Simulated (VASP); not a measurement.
# Ti4C in VASP: a series of runs, part 2 of 2

VASP 6.6.1. Earlier steps stand in the parts before.

## 3. Single point, PBE

Input file INCAR:

```
SYSTEM = Ti4C
PREC = Accurate
ENCUT = 520
EDIFF = 1E-6
ISMEAR = 0
SIGMA = 0.1
LREAL = .FALSE.
LASPH = .TRUE.
NELM = 60
ALGO = Normal
ISIF = 2
LWAVE = .FALSE.
LCHARG = .FALSE.
LDIPOL = .TRUE.
IDIPOL = 3
DIPOL = 0.5 0.5 0.346
GGA = PE
NBANDS = 34
```

Input file KPOINTS:

```
Automatic mesh
0
G
  9 7 1
  0 0 0
```

Input file POSCAR:

```
Ti4C
1.0
    2.9076478547      0.0000000000      0.0000000000
    0.0000000000      4.1120350307      0.0000000000
    0.0000000000      0.0000000000     19.6538060989
Ti C
4 1
Direct
    0.5000000000      0.5000000000      0.2035229197
    0.0000000000      0.0000000000      0.2774945423
    0.5000000000      0.5000000000      0.3439527020
    0.0000000000      0.0000000000      0.4148716059
    0.1666666667      0.2000000000      0.4911806677
```

Potentials or basis: VASP PAW PBE potentials, release 64 (Ti_sv, C).

Launch:

```bash
cat potpaw_PBE.64/Ti_sv/POTCAR potpaw_PBE.64/C/POTCAR > POTCAR
mpirun -np 1 vasp_std > vasp.out
```

OUTCAR:

```text
SYSTEM = Ti4C
   PREC = Accurate
   ENCUT = 520
   EDIFF = 1E-6
   ISMEAR = 0
   LREAL = .FALSE.
   LASPH = .TRUE.
   NELM = 60
   ISIF = 2
   GGA = PE

 ion  position               nearest neighbor table
   1  0.500  0.500  0.204-   3 2.76   2 2.91   2 2.91   2 2.91   2 2.91
   2  0.000  0.000  0.277-   4 2.70   3 2.84   3 2.84   3 2.84   3 2.84   1 2.91   1 2.91   1 2.91
                             1 2.91
   3  0.500  0.500  0.344-   1 2.76   2 2.84   2 2.84   2 2.84   2 2.84   4 2.88   4 2.88   4 2.88
                             4 2.88
   4  0.000  0.000  0.415-   5 1.78   2 2.70   3 2.88   3 2.88   3 2.88   3 2.88
   5  0.167  0.200  0.491-   4 1.78

  LATTYP: Found a simple orthorhombic cell.
 ALAT       =     2.9076478547
 B/A-ratio  =     1.4142135624
 C/A-ratio  =     6.7593488211

  Lattice vectors:

 A1 = (   2.9076478547,   0.0000000000,   0.0000000000)
 A2 = (   0.0000000000,   4.1120350307,   0.0000000000)
 A3 = (   0.0000000000,   0.0000000000,  19.6538060989)

Analysis of symmetry for initial positions (statically):
=====================================================================
 Subroutine PRICEL returns:
 Original cell was already a primitive cell.

 Routine SETGRP: Setting up the symmetry group for a
 simple orthorhombic supercell.

 Subroutine GETGRP returns: Found  1 space group operations
 (whereof  1 operations were pure point group operations)
 out of a pool of  8 trial point group operations.

The static configuration has the point symmetry C_1 .

Analysis of symmetry for dynamics (positions and initial velocities):
=====================================================================
 Subroutine PRICEL returns:
 Original cell was already a primitive cell.

 Routine SETGRP: Setting up the symmetry group for a
 simple orthorhombic supercell.

 Subroutine GETGRP returns: Found  1 space group operations
 (whereof  1 operations were pure point group operations)
 out of a pool of  8 trial point group operations.

The dynamic configuration has the point symmetry C_1 .

 Subroutine INISYM returns: Found  1 space group operations
 (whereof  1 operations are pure point group operations),
 and found     1 'primitive' translations

----------------------------------------------------------------------------------------

                                     Primitive cell

  volume of cell :     234.9878

  direct lattice vectors                    reciprocal lattice vectors
     2.907647855  0.000000000  0.000000000     0.343920602  0.000000000  0.000000000
     0.000000000  4.112035031  0.000000000     0.000000000  0.243188590  0.000000000
     0.000000000  0.000000000 19.653806099     0.000000000  0.000000000  0.050880730

  length of vectors
     2.907647855  4.112035031 19.653806099     0.343920602  0.243188590  0.050880730

  position of ions in fractional coordinates (direct lattice)
     0.500000000  0.500000000  0.203522920
     0.000000000  0.000000000  0.277494542
     0.500000000  0.500000000  0.343952702
     0.000000000  0.000000000  0.414871606
     0.166666667  0.200000000  0.491180668

  ion indices of the primitive-cell ions
   primitive index   ion index
                 1           1
                 2           2
                 3           3
[... 36 lines left out ...]
  0.000000  0.142857  0.000000      2.000000
[... 16 lines left out ...]
  0.444444 -0.285714  0.000000      2.000000
  0.000000  0.428571  0.000000      2.000000
 [... further k-points ...]
   k-points           NKPTS =     32   k-points in BZ     NKDIM =     32   number of bands    NBANDS=     34
   number of dos      NEDOS =    301   number of ions     NIONS =      5
   total plane-waves  NPLWV = 115200
   dimension x,y,z NGX =    24 NGY =   32 NGZ =  150
   dimension x,y,z NGXF=    48 NGYF=   64 NGZF=  300
   ions per type =               4   1
   NGX,Y,Z   is equivalent  to a cutoff of  13.72, 12.94, 12.69 a.u.
   NGXF,Y,Z  is equivalent  to a cutoff of  27.44, 25.87, 25.38 a.u.
 SYSTEM =  Ti4C
   PREC   = accura    normal or accurate (medium, high low for compatibility)
   ISTART =      0    job   : 0-new  1-cont  2-samecut
   ICHARG =      2    charge: 1-file 2-atom 10-const
   ISPIN  =      1    spin polarized calculation?
   LNONCOLLINEAR =      F non collinear calculations
   LSORBIT =      F    spin-orbit coupling
   LASPH  =      T    aspherical Exc in radial PAW
   ENCUT  =  520.0 eV  38.22 Ry    6.18 a.u.   5.41  7.65 36.54*2*pi/ulx,y,z
   NELM   =     60;   NELMIN=  2; NELMDL= -5     # of ELM steps
   EDIFF  = 0.1E-05   stopping-criterion for ELM
   LREAL  =      F    real-space projection
   EDIFFG = 0.1E-04   stopping-criterion for IOM
   NSW    =      0    number of steps for IOM
   IBRION =     -1    ionic relax: 0-MD 1-quasi-New 2-CG
   NFREE  =      0    steps in history (QN), initial steepest desc. (CG)
   ISIF   =      2    stress and relaxation
   ISYM   =      2    0-nonsym 1-usesym 2-fastsym
   POTIM  = 0.5000    time-step for ionic-motion
   TEBEG  =    0.0;   TEEND  =   0.0 temperature during run
   PSTRESS=    0.0 pullay stress
   NELECT =      52.0000    total number of electrons
   NUPDOWN=      -1.0000    fix difference up-down
   EMIN   =  10.00;   EMAX   =-10.00  energy-range for DOS
   EFERMI =   0.00;   METHOD = LEGACY
   ISMEAR =     0;   SIGMA  =   0.10  broadening in eV -4-tet -1-fermi 0-gaus
   EFERMI_NEDOS =   21; number of points for ismear=-14 and -15
   IALGO  =     38    algorithm
   IMIX   =      4    mixing-type and parameters
     AMIX     =   0.40;   BMIX     =  1.00
     AMIX_MAG =   1.60;   BMIX_MAG =  1.00
  volume/ion in A,a.u.               =      47.00       317.16
  Fermi-wavevector in a.u.,A,eV,Ry     =   0.990210  1.871226 13.340741  0.980517
  Thomas-Fermi vector in A             =   2.121865
   LORBIT       =      0    0 simple, 1 ext, 2 COOP (PROOUT), +10 PAW based schemes
   GGA     = PE    functional components
   LHFCALC =     F    Hartree Fock is set to
   AEXX    =    0.0000 exact exchange contribution
   IVDW    =     0    specifies the selected vdW correction
   LEPSILON=     F    determine dielectric tensor
   LRPA    =     F    only Hartree local field effects (RPA)
 non-spin polarized calculation
 Gauss-broadening in eV      SIGMA  =   0.10
  energy-cutoff  :      520.00
  volume of cell :      234.99
 maximum number of plane-waves:      6369
 NGX is ok and might be reduce to    24

 number of electron      52.0000014 magnetization

 dipolmoment           0.000000      0.000000      0.219584 electrons x Angstroem

 Free energy of the ion-electron system (eV)
  ---------------------------------------------------
  ext. energy  EPLUGINS =         0.00000000
  ---------------------------------------------------
  free energy    TOTEN  =       -33.62079959 eV

  energy without entropy =      -33.58751282  energy(sigma->0) =      -33.60415621

 E-fermi :  -0.6515     XC(G=0):  -4.8596

 val. band max:       -0.6580331334   @ k =   0.1111  -0.1429   0.0000
 cond. band min:      -0.6428955502   @ k =   0.3333   0.4286   0.0000
 fundamental gap:      0.0151375832
 Fermi energy:        -0.6514697296

 k-point     1 :       0.0000    0.0000    0.0000
  band No.  band energies     occupation
      1     -57.6669      2.00000
      2     -57.4061      2.00000
      3     -57.2853      2.00000
      4     -56.7392      2.00000
      5     -34.0968      2.00000
      6     -34.0046      2.00000
[... 877 lines left out ...]
     33       0.8771      0.00000
     34       1.1002      0.00000

 [... further k-points ...]

------------------------ aborting loop because EDIFF is reached ----------------------------------------

 vacuum level on the upper side and lower side of the slab       (xc-potential included)         1.612        -1.624

  FORCE on cell =-STRESS in cart. coord.  units (eV):
  Direction    XX          YY          ZZ          XY          YZ          ZX
  --------------------------------------------------------------------------------------
  -------------------------------------------------------------------------------------
  Total        0.2944062     -2.2376690     -0.3655768      0.8772836      2.3972635      2.7185741
  in kB        2.0072997    -15.2567189     -2.4925503      5.9814336     16.3448552     18.5355926
  external PRESSURE =      -5.2473232 kB  Pullay stress =       0.0000000 kB

 VOLUME and BASIS-vectors are now :
 -----------------------------------------------------------------------------
  energy-cutoff  :      520.00
  volume of cell :      234.99
      direct lattice vectors                 reciprocal lattice vectors
     2.907647855  0.000000000  0.000000000     0.343920602  0.000000000  0.000000000
     0.000000000  4.112035031  0.000000000     0.000000000  0.243188590  0.000000000
     0.000000000  0.000000000 19.653806099     0.000000000  0.000000000  0.050880730

 POSITION                                       TOTAL-FORCE (eV/Angst)
 -----------------------------------------------------------------------------------
      1.45382      2.05602      4.00000         0.000508     -0.109653      0.444875
      0.00000      0.00000      5.45382        -0.197305      0.235662     -0.451630
      1.45382      2.05602      6.75998         0.101768     -0.398136     -0.121380
      0.00000      0.00000      8.15381        -1.458517     -1.076972      0.060589
      0.48461      0.82241      9.65357         1.553545      1.349099      0.067546
 -----------------------------------------------------------------------------------
    total drift:                               -0.000009     -0.000034      0.001295

  FREE ENERGIE OF THE ION-ELECTRON SYSTEM (eV)
  ---------------------------------------------------
  free  energy   TOTEN  =       -33.6207995949 eV

  energy  without entropy=      -33.5875128246  energy(sigma->0) =      -33.60415621

 vacuum level on the upper side and lower side of the slab         5.913         2.476
```

OSZICAR:

```text
N       E                     dE             d eps       ncg     rms          rms(c)
DAV:   1     0.596873709305E+03    0.59687E+03   -0.28083E+04  2568   0.148E+03
DAV:   2     0.448297070653E+02   -0.55204E+03   -0.54095E+03  2336   0.466E+02
DAV:   3    -0.280707650740E+02   -0.72900E+02   -0.70906E+02  3752   0.145E+02
[... 21 lines left out ...]
DAV:  25    -0.336207720150E+02   -0.26383E-04   -0.29453E-06  1846   0.987E-03    0.356E-03
DAV:  26    -0.336207885773E+02   -0.16562E-04   -0.76398E-07  1580   0.501E-03    0.242E-03
DAV:  27    -0.336207964165E+02   -0.78392E-05   -0.56768E-07  1450   0.374E-03    0.104E-03
DAV:  28    -0.336207987673E+02   -0.23507E-05   -0.19975E-07  1414   0.195E-03    0.426E-04
DAV:  29    -0.336207995949E+02   -0.82766E-06   -0.10432E-07  1328   0.124E-03
   1 F= -.33620800E+02 E0= -.33604156E+02  d E =-.332868E-01
```

Wall time 4.5 min (1 thread of AMD EPYC 9R45 (Zen 5), shared host); peak memory 0.42 GiB.

Results:

- Free energy: -33.6208 eV
- Largest force: 2.059 eV/Å
- Band gap on the k mesh: zero (bands 26 and 27 overlap by 0.41 eV)

Forces on the atoms (eV/Å):
```
Ti   0.001 -0.110  0.445
Ti  -0.197  0.236 -0.452
Ti   0.102 -0.398 -0.121
Ti  -1.459 -1.077  0.061
C    1.554  1.349  0.068
```

The gap in the log of VASP goes by the Fermi energy; the results here count the filled bands.